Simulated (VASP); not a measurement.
# Si2W (MoSi2 type) (I4/mmm) in VASP: single point with PBE

Aim: the single point of Si2W (MoSi2 type) with PBE.

Program: VASP 6.6.1. These are calculated values, not measurements. Logs are shortened: lines on timing, memory, paths and dates and some standing lists are left out, and cuts for length are marked.

## (1) The cell of the first run

It takes space group I4/mmm (No. 139, tetragonal). Conventional cell: a = 3.117 Å, b = 3.117 Å, c = 7.598 Å, α = 90.00°, β = 90.00°, γ = 90.00°. W (site symmetry 4/mmm) has 10 Si at 2.54 Å and 4 W at 3.12 Å within 3.3 Å. Within 3.3 Å of Si (site symmetry 4mm) lie 9 Si at 2.51 to 3.12 Å and 5 W at 2.54 Å.

## (2) Single point, PBE (12.31 Å³/atom)

INCAR

```
  PREC = Accurate
  ENCUT = 500
  EDIFF = 1E-6
  ISMEAR = -1
  SIGMA = 0.1
  LREAL = F
  LASPH = T
  NELM = 120
  ALGO = Normal
  ISIF = 2
  LWAVE = F
  LCHARG = F
  GGA = PE
  NBANDS = 18
  GGA_COMPAT = F
```

KPOINTS

```
regular mesh
0
Gamma
  15 15 15
```

POSCAR

```
Si2W
1.0
   -1.5586114509      1.5586114509      3.7991323102
    1.5586114509     -1.5586114509      3.7991323102
    1.5586114509      1.5586114509     -3.7991323102
W Si
1 2
Direct
    0.0000000000      0.0000000000      0.0000000000
    0.3345030483      0.3345030483      0.0000000000
   -0.3345030483     -0.3345030483      0.0000000000
```

Potentials or basis: VASP PAW PBE potentials, release 64 (W_sv, Si).

Started as:

```console
> cat potpaw_PBE.64/W_sv/POTCAR potpaw_PBE.64/Si/POTCAR > POTCAR
> mpirun -np 1 vasp_std > vasp.out
```

OUTCAR:

```text
PREC = Accurate
   ENCUT = 500
   EDIFF = 1E-6
   ISMEAR = -1
   LREAL = F
   LASPH = T
   NELM = 120
   ISIF = 2
   GGA = PE

 ion  position               nearest neighbor table
   1  0.000  0.000  0.000-   3 2.54   3 2.54   3 2.54   2 2.54   3 2.54   2 2.54   2 2.54   2 2.54
                             2 2.54   3 2.54
   2  0.335  0.335  0.000-   3 2.51   1 2.54   1 2.54   1 2.54   1 2.54   1 2.54   3 2.55   3 2.55
                             3 2.55   3 2.55
   3  0.665  0.665  0.000-   2 2.51   1 2.54   1 2.54   1 2.54   1 2.54   1 2.54   2 2.55   2 2.55
                             2 2.55   2 2.55

  LATTYP: Found a body centered tetragonal cell.
 ALAT       =     3.1172229018
 C/A-ratio  =     2.4375108421

  Lattice vectors:

 A1 = (  -1.5586114509,   1.5586114509,   3.7991323102)
 A2 = (   1.5586114509,  -1.5586114509,   3.7991323102)
 A3 = (   1.5586114509,   1.5586114509,  -3.7991323102)

Analysis of symmetry for initial positions (statically):
=====================================================================
 Subroutine PRICEL returns:
 Original cell was already a primitive cell.

 Routine SETGRP: Setting up the symmetry group for a
 body centered tetragonal supercell.

 Subroutine GETGRP returns: Found 16 space group operations
 (whereof 16 operations were pure point group operations)
 out of a pool of 16 trial point group operations.

The static configuration has the point symmetry D_4h.

Analysis of symmetry for dynamics (positions and initial velocities):
=====================================================================
 Subroutine PRICEL returns:
 Original cell was already a primitive cell.

 Routine SETGRP: Setting up the symmetry group for a
 body centered tetragonal supercell.

 Subroutine GETGRP returns: Found 16 space group operations
 (whereof 16 operations were pure point group operations)
 out of a pool of 16 trial point group operations.

The dynamic configuration has the point symmetry D_4h.

 Subroutine INISYM returns: Found 16 space group operations
 (whereof 16 operations are pure point group operations),
 and found     1 'primitive' translations

----------------------------------------------------------------------------------------

                                     Primitive cell

  volume of cell :      36.9165

  direct lattice vectors                    reciprocal lattice vectors
    -1.558611451  1.558611451  3.799132310     0.000000000  0.320798362  0.131608999
     1.558611451 -1.558611451  3.799132310     0.320798362  0.000000000  0.131608999
     1.558611451  1.558611451 -3.799132310     0.320798362  0.320798362  0.000000000

  length of vectors
     4.392259740  4.392259740  4.392259740     0.346745609  0.346745609  0.453677394

  position of ions in fractional coordinates (direct lattice)
     0.000000000  0.000000000  0.000000000
     0.334503048  0.334503048  0.000000000
     0.665496952  0.665496952  0.000000000

  ion indices of the primitive-cell ions
   primitive index   ion index
                 1           1
                 2           2
                 3           3

----------------------------------------------------------------------------------------

 KPOINTS: regular mesh

Automatic generation of k-mesh.
 Grid dimensions read from file:
 generate k-points for:   15   15   15

 Generating k-lattice:

  Cartesian coordinates                     Fractional coordinates (reciprocal lattice)
     0.000000000  0.021386557  0.008773933     0.066666667  0.000000000  0.000000000
     0.021386557  0.000000000  0.008773933     0.000000000  0.066666667  0.000000000
     0.021386557  0.021386557  0.000000000     0.000000000  0.000000000  0.066666667

  Length of vectors
     0.023116374  0.023116374  0.030245160

  Shift w.r.t. Gamma in fractional coordinates (k-lattice)
     0.000000000  0.000000000  0.000000000

 Subroutine IBZKPT returns following result:
 ===========================================

 Found    288 irreducible k-points:

 Following reciprocal coordinates:
            Coordinates               Weight
  0.000000  0.000000  0.000000      1.000000
  0.066667  0.000000  0.000000      8.000000
  0.133333  0.000000  0.000000      8.000000
  0.200000  0.000000  0.000000      8.000000
  0.266667  0.000000  0.000000      8.000000
  0.333333 -0.000000  0.000000      8.000000
[... 16 lines left out ...]
  0.133333  0.133333  0.000000      8.000000
  0.200000  0.133333 -0.000000     16.000000
 [... further k-points ...]
   k-points           NKPTS =    288   k-points in BZ     NKDIM =    288   number of bands    NBANDS=     18
   number of dos      NEDOS =    301   number of ions     NIONS =      3
   total plane-waves  NPLWV =  32768
   dimension x,y,z NGX =    32 NGY =   32 NGZ =   32
   dimension x,y,z NGXF=    64 NGYF=   64 NGZF=   64
   ions per type =               1   2
   NGX,Y,Z   is equivalent  to a cutoff of  12.11, 12.11, 12.11 a.u.
   NGXF,Y,Z  is equivalent  to a cutoff of  24.22, 24.22, 24.22 a.u.
 SYSTEM =  unknown system
   PREC   = accura    normal or accurate (medium, high low for compatibility)
   ISTART =      0    job   : 0-new  1-cont  2-samecut
   ICHARG =      2    charge: 1-file 2-atom 10-const
   ISPIN  =      1    spin polarized calculation?
   LNONCOLLINEAR =      F non collinear calculations
   LSORBIT =      F    spin-orbit coupling
   LASPH  =      T    aspherical Exc in radial PAW
   ENCUT  =  500.0 eV  36.75 Ry    6.06 a.u.   8.01  8.01  8.01*2*pi/ulx,y,z
   NELM   =    120;   NELMIN=  2; NELMDL= -5     # of ELM steps
   EDIFF  = 0.1E-05   stopping-criterion for ELM
   LREAL  =      F    real-space projection
   EDIFFG = 0.1E-04   stopping-criterion for IOM
   NSW    =      0    number of steps for IOM
   IBRION =     -1    ionic relax: 0-MD 1-quasi-New 2-CG
   NFREE  =      0    steps in history (QN), initial steepest desc. (CG)
   ISIF   =      2    stress and relaxation
   ISYM   =      2    0-nonsym 1-usesym 2-fastsym
   POTIM  = 0.5000    time-step for ionic-motion
   TEBEG  =    0.0;   TEEND  =   0.0 temperature during run
   PSTRESS=    0.0 pullay stress
   NELECT =      22.0000    total number of electrons
   NUPDOWN=      -1.0000    fix difference up-down
   EMIN   =  10.00;   EMAX   =-10.00  energy-range for DOS
   EFERMI =   0.00;   METHOD = LEGACY
   ISMEAR =    -1;   SIGMA  =   0.10  broadening in eV -4-tet -1-fermi 0-gaus
   EFERMI_NEDOS =   21; number of points for ismear=-14 and -15
   IALGO  =     38    algorithm
   IMIX   =      4    mixing-type and parameters
     AMIX     =   0.40;   BMIX     =  1.00
     AMIX_MAG =   1.60;   BMIX_MAG =  1.00
  volume/ion in A,a.u.               =      12.31        83.04
  Fermi-wavevector in a.u.,A,eV,Ry     =   1.377661  2.603402 25.823173  1.897950
  Thomas-Fermi vector in A             =   2.502794
   LORBIT       =      0    0 simple, 1 ext, 2 COOP (PROOUT), +10 PAW based schemes
   GGA     = PE    functional components
   LHFCALC =     F    Hartree Fock is set to
   AEXX    =    0.0000 exact exchange contribution
   IVDW    =     0    specifies the selected vdW correction
   LEPSILON=     F    determine dielectric tensor
   LRPA    =     F    only Hartree local field effects (RPA)
 non-spin polarized calculation
  energy-cutoff  :      500.00
  volume of cell :       36.92
 maximum number of plane-waves:       954
   NGX = 17   NGY = 17   NGZ = 17

 number of electron      22.0000001 magnetization

 Free energy of the ion-electron system (eV)
  ---------------------------------------------------
  ext. energy  EPLUGINS =         0.00000000
  ---------------------------------------------------
  free energy    TOTEN  =       -24.47297466 eV

  energy without entropy =      -24.46470420  energy(sigma->0) =      -24.46883943

 E-fermi :  13.3221     XC(G=0): -12.9689

 val. band max:       13.3149291559   @ k =  -0.4667  -0.4667   0.2667
 cond. band min:      13.3388371655   @ k =  -0.4000   0.4000   0.4000
 fundamental gap:      0.0239080096
 Fermi energy:        13.3220609730

 k-point     1 :       0.0000    0.0000    0.0000
  band No.  band energies     occupation
      1     -60.3296      2.00000
      2     -24.6918      2.00000
      3     -24.6204      2.00000
      4     -24.6204      2.00000
      5      -1.5438      2.00000
      6       5.8471      2.00000
[... 10 lines left out ...]
     17      19.6487      0.00000
     18      19.6487      0.00000

 k-point     2 :       0.0667    0.0000    0.0000
  band No.  band energies     occupation
      1     -60.3291      2.00000
      2     -24.6908      2.00000
      3     -24.6342      2.00000
      4     -24.6191      2.00000
      5      -1.4508      2.00000
      6       5.8703      2.00000
[... 10 lines left out ...]
     17      19.6494      0.00000
     18      19.9548      0.00000

 k-point     3 :       0.1333    0.0000    0.0000
  band No.  band energies     occupation
      1     -60.3276      2.00000
      2     -24.6880      2.00000
      3     -24.6731      2.00000
      4     -24.6155      2.00000
      5      -1.1754      2.00000
      6       5.9186      2.00000
[... 10 lines left out ...]
     17      19.7595      0.00000
     18      20.6525      0.00000

 k-point     4 :       0.2000    0.0000    0.0000
  band No.  band energies     occupation
      1     -60.3254      2.00000
      2     -24.7303      2.00000
      3     -24.6836      2.00000
      4     -24.6103      2.00000
      5      -0.7279      2.00000
      6       5.9068      2.00000
[... 10 lines left out ...]
     17      20.3504      0.00000
     18      21.5664      0.00000

 k-point     5 :       0.2667    0.0000    0.0000
  band No.  band energies     occupation
      1     -60.3229      2.00000
      2     -24.7950      2.00000
      3     -24.6787      2.00000
      4     -24.6042      2.00000
      5      -0.1248      2.00000
      6       5.6475      2.00000
[... 10 lines left out ...]
     17      21.2127      0.00000
     18      22.6188      0.00000

 k-point     6 :       0.3333   -0.0000    0.0000
  band No.  band energies     occupation
      1     -60.3205      2.00000
      2     -24.8561      2.00000
      3     -24.6740      2.00000
      4     -24.5984      2.00000
      5       0.6114      2.00000
      6       5.0496      2.00000
[... 10 lines left out ...]
     17      21.2196      0.00000
     18      22.8099      0.00000

 k-point     7 :       0.4000   -0.0000    0.0000
  band No.  band energies     occupation
      1     -60.3186      2.00000
      2     -24.9035      2.00000
      3     -24.6703      2.00000
      4     -24.5938      2.00000
      5       1.4504      2.00000
      6       4.2508      2.00000
[... 10 lines left out ...]
     17      20.8774      0.00000
     18      21.4994      0.00000

 k-point     8 :       0.4667    0.0000    0.0000
  band No.  band energies     occupation
      1     -60.3176      2.00000
      2     -24.9292      2.00000
      3     -24.6682      2.00000
      4     -24.5913      2.00000
      5       2.3335      2.00000
      6       3.3782      2.00000
[... 10 lines left out ...]
     17      20.4844      0.00000
     18      20.6994      0.00000
[... 229 lines left out ...]
     17      20.8063      0.00000
     18      21.8165      0.00000

 k-point    20 :      -0.2000    0.0667   -0.0000
  band No.  band energies     occupation
      1     -60.3249      2.00000
      2     -24.7286      2.00000
      3     -24.6811      2.00000
      4     -24.6237      2.00000
      5      -0.7198      2.00000
      6       6.2232      2.00000
[... 10 lines left out ...]
     17      19.9885      0.00000
     18      21.6843      0.00000

 k-point    21 :      -0.1333    0.0667    0.0000
  band No.  band energies     occupation
      1     -60.3271      2.00000
      2     -24.6858      2.00000
      3     -24.6718      2.00000
      4     -24.6291      2.00000
      5      -1.1395      2.00000
      6       6.1418      2.00000
[... 10 lines left out ...]
     17      19.7694      0.00000
     18      20.7489      0.00000

 k-point    22 :      -0.0667    0.0667    0.0000
  band No.  band energies     occupation
      1     -60.3286      2.00000
      2     -24.6891      2.00000
      3     -24.6338      2.00000
      4     -24.6319      2.00000
      5      -1.3862      2.00000
      6       5.9920      2.00000
[... 10 lines left out ...]
     17      19.7312      0.00000
     18      20.0933      0.00000

 k-point    23 :       0.1333    0.1333    0.0000
  band No.  band energies     occupation
      1     -60.3256      2.00000
      2     -24.6863      2.00000
      3     -24.6705      2.00000
      4     -24.6649      2.00000
      5      -0.7131      2.00000
      6       5.6062      2.00000
[... 10 lines left out ...]
     17      20.3891      0.00000
     18      20.7059      0.00000

 k-point    24 :       0.2000    0.1333   -0.0000
  band No.  band energies     occupation
      1     -60.3234      2.00000
      2     -24.7249      2.00000
      3     -24.6817      2.00000
      4     -24.6618      2.00000
      5      -0.2339      2.00000
      6       5.4745      2.00000
[... 10 lines left out ...]
     17      20.1286      0.00000
     18      21.6933      0.00000

 [... further k-points ...]

------------------------ aborting loop because EDIFF is reached ----------------------------------------

  FORCE on cell =-STRESS in cart. coord.  units (eV):
  Direction    XX          YY          ZZ          XY          YZ          ZX
  --------------------------------------------------------------------------------------
  -------------------------------------------------------------------------------------
  Total        6.5013919      6.5013919      7.3751447      0.0000000     -0.0000000      0.0000000
  in kB      282.1608760    282.1608760    320.0818092      0.0000000     -0.0000000      0.0000000
  external PRESSURE =     294.8011871 kB  Pullay stress =       0.0000000 kB

 VOLUME and BASIS-vectors are now :
 -----------------------------------------------------------------------------
  energy-cutoff  :      500.00
  volume of cell :       36.92
      direct lattice vectors                 reciprocal lattice vectors
    -1.558611451  1.558611451  3.799132310     0.000000000  0.320798362  0.131608999
     1.558611451 -1.558611451  3.799132310     0.320798362  0.000000000  0.131608999
     1.558611451  1.558611451 -3.799132310     0.320798362  0.320798362  0.000000000

 POSITION                                       TOTAL-FORCE (eV/Angst)
 -----------------------------------------------------------------------------------
      0.00000      0.00000      0.00000        -0.000000     -0.000000      0.000000
      0.00000      0.00000      2.54164        -0.000000     -0.000000     -0.306991
      0.00000      0.00000      5.05662         0.000000      0.000000      0.306991
 -----------------------------------------------------------------------------------
    total drift:                                0.000000     -0.000000     -0.000000

  FREE ENERGIE OF THE ION-ELECTRON SYSTEM (eV)
  ---------------------------------------------------
  free  energy   TOTEN  =       -24.4729746572 eV

  energy  without entropy=      -24.4647041982  energy(sigma->0) =      -24.46883943
```

Wall time 1.9 min (1 thread of Intel Xeon (Emerald Rapids), shared host); peak memory 0.31 GiB.

What came out:

- Free energy: -24.4730 eV
- Pressure: 29.5 GPa
- Largest force: 0.307 eV/Å
- Band gap on the k mesh: zero (bands 11 and 12 overlap by 1.38 eV)

Forces on the atoms (eV/Å):
```
W    0.000  0.000  0.000
Si   0.000  0.000 -0.307
Si   0.000  0.000  0.307
```

Levels at points of the mesh, in eV from the Fermi level:
| k point | band 9 | band 10 | band 11 | band 12 | band 13 | band 14 |
| --- | --- | --- | --- | --- | --- | --- |
| (0.00, 0.00, 0.00) | -3.11 | -3.11 | 0.69 | 2.57 | 3.35 | 3.35 |

Caveat: the cell stands under pressure; spin-orbit coupling is left out, which moves the levels of the heavy elements.

The gap in the log of VASP goes by the Fermi energy; the results here count the filled bands.